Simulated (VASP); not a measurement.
Input of a VASP 6.6.1 run:

POSCAR

```
AlCu
1.0
    0.0000000000      2.7438086573      2.7438086573
    2.7438086573      0.0000000000      2.7438086573
    2.7438086573      2.7438086573      0.0000000000
Al Cu
1 1
Direct
    0.7500000000      0.7500000000      0.7500000000
    0.0000000000      0.0000000000      0.0000000000
```

INCAR.step1

```
SYSTEM = AlCu
ALGO = Normal
EDIFF = 1E-5
ENCUT = 520
GGA = PE
GGA_COMPAT = .False.
ISIF = 2
ISMEAR = -1
LASPH = .True.
LREAL = .False.
LWAVE = .True.
NBANDS = 14
NELM = 120
PREC = Accurate
SIGMA = 0.05
```

File INCAR.step2:

```
SYSTEM = AlCu
AEXX = 0.25
ALGO = Normal
EDIFF = 1E-6
ENCUT = 520
GGA = PS
GGA_COMPAT = .False.
ISIF = 2
ISMEAR = -1
ISTART = 1
LASPH = .True.
LCHARG = .True.
LELF = .True.
LHFCALC = .True.
LREAL = .False.
LVHAR = .True.
LWAVE = .False.
NBANDS = 14
NELM = 120
PREC = Accurate
PRECFOCK = Normal
SIGMA = 0.05
```

Contents of KPOINTS:

```
k-points
0
Gamma
  5 5 5
  0 0 0
```

Potentials or basis: VASP PAW PBE potentials, release 64 (Al, Cu).

Command:

```sh
$ cat potpaw_PBE.64/Al/POTCAR potpaw_PBE.64/Cu/POTCAR > POTCAR
$ cp INCAR.step1 INCAR
$ mpirun -np 1 vasp_std > vasp.out
$ cp INCAR.step2 INCAR
$ mpirun -np 1 vasp_std > vasp.out
```

Predict the band gap on the k mesh.

zero (bands 7 and 8 overlap by 7.62 eV).

What does it give for the pressure?

-0.1 GPa.

Caveat: the k points lie up to 0.40 Å⁻¹ apart, too coarse for converged energies and pressures of a metal; the PAW data sets were made with another functional, which shifts forces and pressure a little.

Run time: the VASP run behind this (2 atoms in its input) needed 20 min (wall time) on one MPI rank of virtual AMD Turin. The host was shared, so the time is rough.
